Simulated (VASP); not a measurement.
# SrO (Fm-3m) in VASP: further runs

SrO is run at these levels: PBE; tasks: single point.

Program: VASP 6.6.1. These are calculated values, not measurements. Logs are shortened: lines on timing, memory, paths and dates and some standing lists are left out, and cuts for length are marked.

## 1. The cell of the first run

Symmetry: Fm-3m, No. 225, cubic system. Conventional cell: a = 5.150 Å, b = 5.150 Å, c = 5.150 Å, α = 90.00°, β = 90.00°, γ = 90.00°. Within 3.4 Å of Sr (site symmetry m-3m) lie 6 O at 2.57 Å. Within 3.4 Å of O (site symmetry m-3m) lie 6 Sr at 2.57 Å.

## 2. Single point, PBE

Contents of INCAR:

```
SYSTEM = SrO
PREC     = Accurate       ! precision mode
ENCUT    = 600            ! plane-wave cutoff, eV
EDIFF    = 1E-6           ! SCF threshold, eV
ISMEAR   = 0              ! smearing method
SIGMA    = 0.01           ! smearing width, eV
LREAL    = .False.        ! projectors in reciprocal space
LASPH    = .True.         ! aspherical terms in the spheres
NELM     = 120            ! most SCF steps
ALGO     = Normal         ! electronic algorithm
ISIF     = 2              ! what is computed and relaxed
LWAVE    = .False.        ! write WAVECAR
LCHARG   = .False.        ! write CHGCAR
GGA      = PE             ! functional
NBANDS   = 15             ! bands
GGA_COMPAT= .False.
```

Contents of KPOINTS:

```
regular mesh
0
Gamma
  7 7 7
  0 0 0
```

Contents of POSCAR:

```
SrO
1.0
    0.0000000000      2.5748259763      2.5748259763
    2.5748259763      0.0000000000      2.5748259763
    2.5748259763      2.5748259763      0.0000000000
Sr O
1 1
Direct
    0.5000000000      0.5000000000      0.5000000000
    0.0000000000      0.0000000000      0.0000000000
```

Potentials or basis: VASP PAW PBE potentials, release 64 (Sr_sv, O).

On the command line:

```console
cat potpaw_PBE.64/Sr_sv/POTCAR potpaw_PBE.64/O/POTCAR > POTCAR
mpirun -np 1 vasp_std > vasp.out
```

OUTCAR:

```text
SYSTEM = SrO
   PREC = Accurate
   ENCUT = 600
   EDIFF = 1E-6
   ISMEAR = 0
   LREAL = .False.
   LASPH = .True.
   NELM = 120
   ISIF = 2
   GGA = PE

 ion  position               nearest neighbor table
   1  0.500  0.500  0.500-   2 2.57   2 2.57   2 2.57   2 2.57   2 2.57   2 2.57
   2  0.000  0.000  0.000-   1 2.57   1 2.57   1 2.57   1 2.57   1 2.57   1 2.57

  LATTYP: Found a face centered cubic cell.
 ALAT       =     5.1496519526

  Lattice vectors:

 A1 = (   0.0000000000,   2.5748259763,   2.5748259763)
 A2 = (   2.5748259763,   0.0000000000,   2.5748259763)
 A3 = (   2.5748259763,   2.5748259763,   0.0000000000)

Analysis of symmetry for initial positions (statically):
=====================================================================
 Subroutine PRICEL returns:
 Original cell was already a primitive cell.

 Routine SETGRP: Setting up the symmetry group for a
 face centered cubic supercell.

 Subroutine GETGRP returns: Found 48 space group operations
 (whereof 48 operations were pure point group operations)
 out of a pool of 48 trial point group operations.

The static configuration has the point symmetry O_h .

Analysis of symmetry for dynamics (positions and initial velocities):
=====================================================================
 Subroutine PRICEL returns:
 Original cell was already a primitive cell.

 Routine SETGRP: Setting up the symmetry group for a
 face centered cubic supercell.

 Subroutine GETGRP returns: Found 48 space group operations
 (whereof 48 operations were pure point group operations)
 out of a pool of 48 trial point group operations.

The dynamic configuration has the point symmetry O_h .

 Subroutine INISYM returns: Found 48 space group operations
 (whereof 48 operations are pure point group operations),
 and found     1 'primitive' translations

----------------------------------------------------------------------------------------

                                     Primitive cell

  volume of cell :      34.1408

  direct lattice vectors                    reciprocal lattice vectors
     0.000000000  2.574825976  2.574825976    -0.194187881  0.194187881  0.194187881
     2.574825976  0.000000000  2.574825976     0.194187881 -0.194187881  0.194187881
     2.574825976  2.574825976  0.000000000     0.194187881  0.194187881 -0.194187881

  length of vectors
     3.641353816  3.641353816  3.641353816     0.336343276  0.336343276  0.336343276

  position of ions in fractional coordinates (direct lattice)
     0.500000000  0.500000000  0.500000000
     0.000000000  0.000000000  0.000000000

  ion indices of the primitive-cell ions
[... 83 lines left out ...]
   EMIN   =  10.00;   EMAX   =-10.00  energy-range for DOS
   EFERMI =   0.00;   METHOD = LEGACY
   ISMEAR =     0;   SIGMA  =   0.01  broadening in eV -4-tet -1-fermi 0-gaus
   EFERMI_NEDOS =   21; number of points for ismear=-14 and -15
   IALGO  =     38    algorithm
   IMIX   =      4    mixing-type and parameters
     AMIX     =   0.40;   BMIX     =  1.00
     AMIX_MAG =   1.60;   BMIX_MAG =  1.00
  volume/ion in A,a.u.               =      17.07       115.20
  Fermi-wavevector in a.u.,A,eV,Ry     =   1.271619  2.403011 22.000817  1.617014
  Thomas-Fermi vector in A             =   2.404542
   LORBIT       =      0    0 simple, 1 ext, 2 COOP (PROOUT), +10 PAW based schemes
   GGA     = PE    functional components
   LHFCALC =     F    Hartree Fock is set to
   AEXX    =    0.0000 exact exchange contribution
   IVDW    =     0    specifies the selected vdW correction
   LEPSILON=     F    determine dielectric tensor
   LRPA    =     F    only Hartree local field effects (RPA)
 non-spin polarized calculation
 Gauss-broadening in eV      SIGMA  =   0.01
  energy-cutoff  :      600.00
  volume of cell :       34.14
 maximum number of plane-waves:      1154
 NGX is ok and might be reduce to    30

 number of electron      15.9999997 magnetization

 Free energy of the ion-electron system (eV)
  ---------------------------------------------------
  ext. energy  EPLUGINS =         0.00000000
  ---------------------------------------------------
  free energy    TOTEN  =       -12.04610386 eV

  energy without entropy =      -12.04610386  energy(sigma->0) =      -12.04610386

 E-fermi :   1.7486     XC(G=0): -10.0051

 val. band max:        1.6411076780   @ k =   0.0000   0.0000   0.0000
 cond. band min:       5.0048810538   @ k =   0.4286   0.4286   0.0000
 fundamental gap:      3.3637733758
 Fermi energy:         1.7486379062

 k-point     1 :       0.0000    0.0000    0.0000
  band No.  band energies     occupation
      1     -30.7627      2.00000
      2     -13.4434      2.00000
      3     -12.4052      2.00000
      4     -12.4052      2.00000
      5     -12.4052      2.00000
      6       1.6411      2.00000
      7       1.6411      2.00000
      8       1.6411      2.00000
      9       5.5932      0.00000
     10       7.8429      0.00000
     11       7.8429      0.00000
     12       7.8429      0.00000
     13      10.0000      0.00000
     14      10.0000      0.00000
[... 329 lines left out ...]
      2     -14.2261      2.00000
      3     -13.1069      2.00000
      4     -12.8578      2.00000
      5     -11.8199      2.00000
      6       0.4894      2.00000
      7       1.0871      2.00000
      8       1.1725      2.00000
      9       7.2049      0.00000
     10       8.3306      0.00000
     11      10.3509      0.00000
     12      12.2298      0.00000
     13      12.8862      0.00000
     14      14.3609      0.00000
     15      16.1653      0.00000

------------------------ aborting loop because EDIFF is reached ----------------------------------------

  FORCE on cell =-STRESS in cart. coord.  units (eV):
  Direction    XX          YY          ZZ          XY          YZ          ZX
  --------------------------------------------------------------------------------------
  -------------------------------------------------------------------------------------
  Total        0.6058170      0.6058170      0.6058170     -0.0000000     -0.0000000      0.0000000
  in kB       28.4300988     28.4300988     28.4300988     -0.0000000     -0.0000000      0.0000000
  external PRESSURE =      28.4300988 kB  Pullay stress =       0.0000000 kB

 VOLUME and BASIS-vectors are now :
 -----------------------------------------------------------------------------
  energy-cutoff  :      600.00
  volume of cell :       34.14
      direct lattice vectors                 reciprocal lattice vectors
     0.000000000  2.574825976  2.574825976    -0.194187881  0.194187881  0.194187881
     2.574825976  0.000000000  2.574825976     0.194187881 -0.194187881  0.194187881
     2.574825976  2.574825976  0.000000000     0.194187881  0.194187881 -0.194187881

 POSITION                                       TOTAL-FORCE (eV/Angst)
 -----------------------------------------------------------------------------------
      2.57483      2.57483      2.57483        -0.000000      0.000000     -0.000000
      0.00000      0.00000      0.00000         0.000000     -0.000000      0.000000
 -----------------------------------------------------------------------------------
    total drift:                               -0.000000      0.000000      0.000000

  FREE ENERGIE OF THE ION-ELECTRON SYSTEM (eV)
  ---------------------------------------------------
  free  energy   TOTEN  =       -12.0461038560 eV

  energy  without entropy=      -12.0461038560  energy(sigma->0) =      -12.04610386
```

Run time: 20 s. Hardware: 1 thread of Intel Xeon 8481C, shared host; peak memory 0.17 GiB.

Results:

```yaml
Free_energy: -12.0461 eV
Pressure: 2.8 GPa
Band_gap_on_the_k_mesh: 3.36 eV (least direct gap 3.47 eV)
```

Levels at points of the mesh, in eV from the valence-band top:
```csv
k point,band 6,band 7,band 8,band 9,band 10,band 11
"(0.00, 0.00, 0.00)",0.00,0.00,0.00,3.95,6.20,6.20
```

Caveat: an odd mesh through Γ misses points on the zone boundary, where band edges can lie. A hybrid or GW would open this gap; PBE tends to underestimate it.

## 3. Single point, PBE

This run uses another cell than the first one, of 18.08 Å³/atom.

Contents of INCAR:

```
SYSTEM = SrO
PREC = Accurate ; ENCUT = 600
EDIFF = 1E-6 ; ISMEAR = 0
SIGMA = 0.01 ; LREAL = .FALSE.
LASPH = .TRUE. ; NELM = 120
ALGO = Normal ; ISIF = 2
LWAVE = .FALSE. ; LCHARG = .TRUE.
GGA = PE ; LELF = .TRUE.
LVHAR = .TRUE. ; NBANDS = 15
GGA_COMPAT = .FALSE.
```

Contents of KPOINTS:

```
regular mesh
0
G
  7 7 7
  0 0 0
```

Contents of POSCAR:

```
SrO
1.0
    0.0000000000      2.6248350492      2.6248350492
    2.6248350492      0.0000000000      2.6248350492
    2.6248350492      2.6248350492      0.0000000000
Sr O
1 1
Direct
    0.5000000000      0.5000000000      0.5000000000
    0.0000000000      0.0000000000      0.0000000000
```

Potentials or basis: VASP PAW PBE potentials, release 64 (Sr_sv, O).

On the command line:

```console
cat potpaw_PBE.64/Sr_sv/POTCAR potpaw_PBE.64/O/POTCAR > POTCAR
mpirun -np 1 vasp_std > vasp.out
```

Wall time 11 s (1 thread of Intel Xeon 8481C, shared host); peak memory 0.17 GiB.

The run converged. Its results:

| Quantity | Value |
| --- | --- |
| Free energy | -12.0513 eV |
| Pressure | -2.1 GPa |
| Band gap on the k mesh | 3.38 eV (least direct gap 3.52 eV) |

Levels at points of the mesh, in eV from the valence-band top:
```csv
k point,band 4,band 5,band 6,band 7,band 8,band 9,band 10,band 11,band 12,band 13
"(0.00, 0.00, 0.00)",-14.31,-14.31,0.00,0.00,0.00,3.56,6.07,6.07,6.07,8.10
```

Caveat: an odd mesh through Γ misses points on the zone boundary, where band edges can lie. PBE gaps usually lie below the measured ones, often by a third to a half.

## 4. Single point, PBE

This run uses another cell than the first one, of 16.06 Å³/atom.

Contents of INCAR:

```
SYSTEM = SrO
  ALGO = Normal
  EDIFF = 1E-6
  ENCUT = 600
  GGA = PE
  GGA_COMPAT = .FALSE.
  ISIF = 2
  ISMEAR = 0
  LASPH = .TRUE.
  LCHARG = .FALSE.
  LREAL = .FALSE.
  LWAVE = .FALSE.
  NBANDS = 15
  NELM = 120
  PREC = Accurate
  SIGMA = 0.01
```

Contents of KPOINTS:

```
k-points
0
G
  7 7 7
  0 0 0
```

Contents of POSCAR:

```
SrO
1.0
    0.0000000000      2.5227949853      2.5227949853
    2.5227949853      0.0000000000      2.5227949853
    2.5227949853      2.5227949853      0.0000000000
Sr O
1 1
Direct
    0.5000000000      0.5000000000      0.5000000000
    0.0000000000      0.0000000000      0.0000000000
```

On the command line:

```console
cat potpaw_PBE.64/Sr_sv/POTCAR potpaw_PBE.64/O/POTCAR > POTCAR
mpirun -np 1 vasp_std > vasp.out
```

Wall time 17 s (1 thread of Intel Xeon 8481C, shared host); peak memory 0.17 GiB.

It converged, with:

* Free energy: -11.9668 eV
* Pressure: 9.7 GPa
* Band gap on the k mesh: 3.32 eV (least direct gap 3.39 eV)

Levels at points of the mesh, in eV from the valence-band top:
```
           k point  band 6  band 7  band 8  band 9  band 10  band 11
(0.00, 0.00, 0.00)    0.00    0.00    0.00    4.41     6.33     6.33
```

Caveat: the cell stands under pressure; an odd mesh through Γ misses points on the zone boundary, where band edges can lie.

## 5. Single point, PBE

This run uses another cell than the first one, of 17.58 Å³/atom.

Contents of INCAR:

```
  ALGO = Normal
  EDIFF = 1E-6
  ENCUT = 600
  GGA = PE
  GGA_COMPAT = F
  ISIF = 2
  ISMEAR = 0
  LASPH = T
  LCHARG = F
  LREAL = F
  LWAVE = F
  NBANDS = 15
  NELM = 120
  PREC = Accurate
  SIGMA = 0.01
```

Contents of KPOINTS:

```
k-points
0
Gamma
  7 7 7
```

Contents of POSCAR:

```
SrO
1.0
    0.0000000000      2.6000709780      2.6000709780
    2.6000709780      0.0000000000      2.6000709780
    2.6000709780      2.6000709780      0.0000000000
Sr O
1 1
Direct
    0.5000000000      0.5000000000      0.5000000000
    0.0000000000      0.0000000000      0.0000000000
```

Potentials or basis: VASP PAW PBE potentials, release 64 (Sr_sv, O).

On the command line:

```console
cat potpaw_PBE.64/Sr_sv/POTCAR potpaw_PBE.64/O/POTCAR > POTCAR
mpirun -np 1 vasp_std > vasp.out
```

OUTCAR:

```text
EDIFF = 1E-6
   ENCUT = 600
   GGA = PE
   ISIF = 2
   ISMEAR = 0
   LASPH = T
   LREAL = F
   NELM = 120
   PREC = Accurate

 ion  position               nearest neighbor table
   1  0.500  0.500  0.500-   2 2.60   2 2.60   2 2.60   2 2.60   2 2.60   2 2.60
   2  0.000  0.000  0.000-   1 2.60   1 2.60   1 2.60   1 2.60   1 2.60   1 2.60

  LATTYP: Found a face centered cubic cell.
 ALAT       =     5.2001419560

  Lattice vectors:

[... 540 lines left out ...]

------------------------ aborting loop because EDIFF is reached ----------------------------------------

  FORCE on cell =-STRESS in cart. coord.  units (eV):
  Direction    XX          YY          ZZ          XY          YZ          ZX
  --------------------------------------------------------------------------------------
  -------------------------------------------------------------------------------------
  Total        0.0365069      0.0365069      0.0365069      0.0000000      0.0000000      0.0000000
  in kB        1.6637943      1.6637943      1.6637943      0.0000000      0.0000000      0.0000000
  external PRESSURE =       1.6637943 kB  Pullay stress =       0.0000000 kB

 VOLUME and BASIS-vectors are now :
 -----------------------------------------------------------------------------
  energy-cutoff  :      600.00
  volume of cell :       35.15
      direct lattice vectors                 reciprocal lattice vectors
     0.000000000  2.600070978  2.600070978    -0.192302443  0.192302443  0.192302443
     2.600070978  0.000000000  2.600070978     0.192302443 -0.192302443  0.192302443
     2.600070978  2.600070978  0.000000000     0.192302443  0.192302443 -0.192302443

 POSITION                                       TOTAL-FORCE (eV/Angst)
 -----------------------------------------------------------------------------------
      2.60007      2.60007      2.60007         0.000000      0.000000      0.000000
      0.00000      0.00000      0.00000        -0.000000     -0.000000     -0.000000
 -----------------------------------------------------------------------------------
    total drift:                               -0.000000      0.000000      0.000000

  FREE ENERGIE OF THE ION-ELECTRON SYSTEM (eV)
  ---------------------------------------------------
  free  energy   TOTEN  =       -12.0565616794 eV

  energy  without entropy=      -12.0565616794  energy(sigma->0) =      -12.05656168
```

OSZICAR:

```text
N       E                     dE             d eps       ncg     rms          rms(c)
DAV:   1     0.667729463918E+02    0.66773E+02   -0.83462E+03   600   0.111E+03
DAV:   2    -0.103575746741E+02   -0.77131E+02   -0.70739E+02   833   0.228E+02
DAV:   3    -0.141806832377E+02   -0.38231E+01   -0.37970E+01   882   0.426E+01
DAV:   4    -0.142538587483E+02   -0.73176E-01   -0.73171E-01   747   0.432E+00
DAV:   5    -0.142543201715E+02   -0.46142E-03   -0.46142E-03   787   0.296E-01    0.155E+01
DAV:   6    -0.122178715120E+02    0.20364E+01   -0.68111E+00   614   0.192E+01    0.182E+01
DAV:   7    -0.120661259020E+02    0.15175E+00   -0.32095E-01   684   0.499E+00    0.105E+01
DAV:   8    -0.120547432671E+02    0.11383E-01   -0.12349E-01   761   0.354E+00    0.389E-01
DAV:   9    -0.120559322586E+02   -0.11890E-02   -0.61833E-03   734   0.502E-01    0.237E-01
DAV:  10    -0.120563834400E+02   -0.45118E-03   -0.45243E-04   649   0.204E-01    0.931E-02
DAV:  11    -0.120565431190E+02   -0.15968E-03   -0.16726E-04   649   0.964E-02    0.282E-02
DAV:  12    -0.120565617523E+02   -0.18633E-04   -0.28832E-05   642   0.397E-02    0.276E-02
DAV:  13    -0.120565616794E+02    0.72939E-07   -0.19650E-06   642   0.123E-02
   1 F= -.12056562E+02 E0= -.12056562E+02  d E =-.287008E-20
```

It took 17 s on 1 thread of Intel Xeon 8481C, shared host; peak memory 0.17 GiB.

Results:

```
Free energy            : -12.0566 eV
Pressure               : 0.2 GPa
Band gap on the k mesh : 3.38 eV (least direct gap 3.50 eV)
```

Levels at points of the mesh, in eV from the valence-band top:
```tsv
k point	band 4	band 5	band 6	band 7	band 8	band 9	band 10	band 11	band 12	band 13
(0.00, 0.00, 0.00)	-14.18	-14.18	0.00	0.00	0.00	3.75	6.14	6.14	6.14	8.23
```

Caveat: an odd mesh through Γ misses points on the zone boundary, where band edges can lie. A hybrid or GW would open this gap; PBE tends to underestimate it.

## 6. Single point, PBE

This run uses another cell than the first one, of 16.56 Å³/atom.

Contents of INCAR:

```
  PREC = Accurate
  ENCUT = 600
  EDIFF = 1E-6
  ISMEAR = 0
  SIGMA = 0.01
  LREAL = False
  LASPH = True
  NELM = 120
  ALGO = Normal
  ISIF = 2
  LWAVE = False
  LCHARG = True
  GGA = PE
  LELF = True
  LVHAR = True
  NBANDS = 15
  GGA_COMPAT = False
```

Contents of KPOINTS:

```
Automatic mesh
0
Gamma
  7 7 7
```

Contents of POSCAR:

```
SrO
1.0
    0.0000000000      2.5490759911      2.5490759911
    2.5490759911      0.0000000000      2.5490759911
    2.5490759911      2.5490759911      0.0000000000
Sr O
1 1
Direct
    0.5000000000      0.5000000000      0.5000000000
    0.0000000000      0.0000000000      0.0000000000
```

Potentials or basis: VASP PAW PBE potentials, release 64 (Sr_sv, O).

On the command line:

```console
cat potpaw_PBE.64/Sr_sv/POTCAR potpaw_PBE.64/O/POTCAR > POTCAR
mpirun -np 1 vasp_std > vasp.out
```

Wall time 40 s (1 thread of Intel Xeon 8481C, shared host); peak memory 0.17 GiB.

It converged, with:

```yaml
Free_energy: -12.0173 eV
Pressure: 6.0 GPa
Band_gap_on_the_k_mesh: 3.35 eV (least direct gap 3.43 eV)
```

Levels at points of the mesh, in eV from the valence-band top:
```csv
k point,band 4,band 5,band 6,band 7,band 8,band 9,band 10,band 11,band 12,band 13
"(0.00, 0.00, 0.00)",-13.91,-13.91,0.00,0.00,0.00,4.17,6.27,6.27,6.27,8.49
```

Caveat: the cell stands under pressure; an odd mesh through Γ misses points on the zone boundary, where band edges can lie.

## 7. Summary

```tsv
cell	gap on the mesh (eV)	pressure (GPa)
a = 3.641 Å, angles 60.0°, 2 atoms	3.36	2.8
a = 3.712 Å, angles 60.0°, 2 atoms	3.38	-2.1
a = 3.568 Å, angles 60.0°, 2 atoms	3.32	9.7
a = 3.677 Å, angles 60.0°, 2 atoms	3.38	0.2
a = 3.605 Å, angles 60.0°, 2 atoms	3.35	6.0
```

Alike in all rows: task single point; level PBE; potentials or basis VASP PAW PBE potentials, release 64 (Sr_sv, O); no spin polarisation; k mesh 7 × 7 × 7; cutoff (eV) 600; smearing gaussian 0.01 eV.

Caveats: an odd mesh through Γ misses points on the zone boundary, where band edges can lie; the cell stands under pressure (at least some runs).

Total energies depend on the potentials used, so only differences within one code and one set of settings carry meaning.
